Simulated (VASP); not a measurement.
A run of VASP 6.6.1 is set up as follows.

Contents of INCAR:

```
SYSTEM = Si2Ge3
PREC = Accurate
ENCUT = 520
EDIFF = 1E-6
ISMEAR = 0
SIGMA = 0.1
LREAL = .FALSE.
LASPH = .TRUE.
NELM = 100
ALGO = Normal
ISIF = 2
LWAVE = .FALSE.
LCHARG = .TRUE.
GGA = PE
LELF = .TRUE.
LVHAR = .TRUE.
NBANDS = 61
```

Contents of KPOINTS:

```
regular mesh
0
G
  6 6 1
  0 0 0
```

File POSCAR:

```
Si2Ge3
1.0
    3.0124584294      0.0000000000      0.0000000000
   -1.5062292147      2.6088655277      0.0000000000
    0.0000000000      0.0000000000     22.2626458278
Si Ge
4 6
Direct
    0.3333333333      0.6666666667      0.5000000000
    0.6666666667      0.3333333333      0.0000000000
    0.6666666667      0.3333333333      0.4151773603
    0.6666666667      0.3333333333      0.5848226397
    0.3333333333      0.6666666667      0.9007672033
    0.3333333333      0.6666666667      0.0992327967
    0.3333333333      0.6666666667      0.3196591786
    0.3333333333      0.6666666667      0.6803408214
    0.6666666667      0.3333333333      0.2112238343
    0.6666666667      0.3333333333      0.7887761657
```

Potentials or basis: VASP PAW PBE potentials, release 64 (Si, Ge_d).

Run with:

```console
$ cat potpaw_PBE.64/Si/POTCAR potpaw_PBE.64/Ge_d/POTCAR > POTCAR
$ mpirun -np 1 vasp_std > vasp.out
```

(1) What does it give for the pressure?

(2) Estimate the band gap on the k mesh.

(3) Estimate the largest force.

Results:

(1) 0.2 GPa.

(2) zero (bands 50 and 51 overlap by 7.91 eV).

(3) 0.017 eV/Å.

Caveat: the k points lie up to 0.40 Å⁻¹ apart, too coarse for converged energies and pressures of a metal.

Run time: the PBE single point behind this (10 atoms in its input) took 57 s on one MPI rank of Intel Xeon 6975P-C (Granite Rapids). The host was shared, so the time is rough.
